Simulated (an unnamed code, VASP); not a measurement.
**Fe: VASP beside the unnamed code**

```
Fe
1.0
     3.94301    0.00000    0.00000
    -1.97151    3.41475    0.00000
     0.00000    0.00000   17.60970
Fe
3
Direct
  0.16667 0.33333 0.47628
  0.50000 0.00000 0.50000
  0.83333 0.66667 0.52372
```

Alike in both runs: functional PBEsol; k mesh 11 × 11 × 1; occupations fermi-dirac, width 0.08 eV; collinear spin.

The unnamed code relaxed the structure, and its values are those at the end. VASP's run is a single point on that final structure, the one shown.

|  | VASP | unnamed code |
| --- | --- | --- |
| version | VASP 6.6.1 | unnamed code |
| potentials or method | VASP PAW PBE potentials, release 64 (Fe) | PAW with the unnamed code's default frozen-core files, scalar-relativistic |
| plane-wave cutoff (eV) | 520 | 420 |
| valence electrons in the cell | 24 | 48 |

|  | VASP | unnamed code | unnamed code less VASP |
| --- | --- | --- | --- |
| rms of the force components (eV/Å) | 0.013 | 0.003 | -0.0103 |
| net moment per atom (μB) | 2.43 | 2.42 | -0.009 |
| size of the moment on the site where the two differ most (μB) | 2.11 | 2.05 | -0.058 |

VASP's potentials were made for PBE, not for PBEsol. Site moments also hang on the region over which each program counts them. VASP's potentials hold 24 valence electrons a cell and the unnamed code's 48, so a difference there can come from the potentials and not from the codes. The unnamed code's warnings: stress scf threshold loose.

How long it took:

|  | VASP | unnamed code |
| --- | --- | --- |
| wall time | not given | 89 s |
| run on | 1 core | 2 threads |
| processor | AMD EPYC 7R13 (Zen 3) | Arm Neoverse V1 |
| launch command | `mpirun -np 1 vasp_std > vasp.out` | `dft run input.yaml --threads 2 --pin off --max-ram 6144MiB --backend cpu --events-out ev --progress --plain --runs-dir out` |

Each run was timed once on a shared host, so it is rough. The unnamed code's time covers its whole relaxation, of 6 steps. The unnamed code was a development build. These times show the scale of the cost.
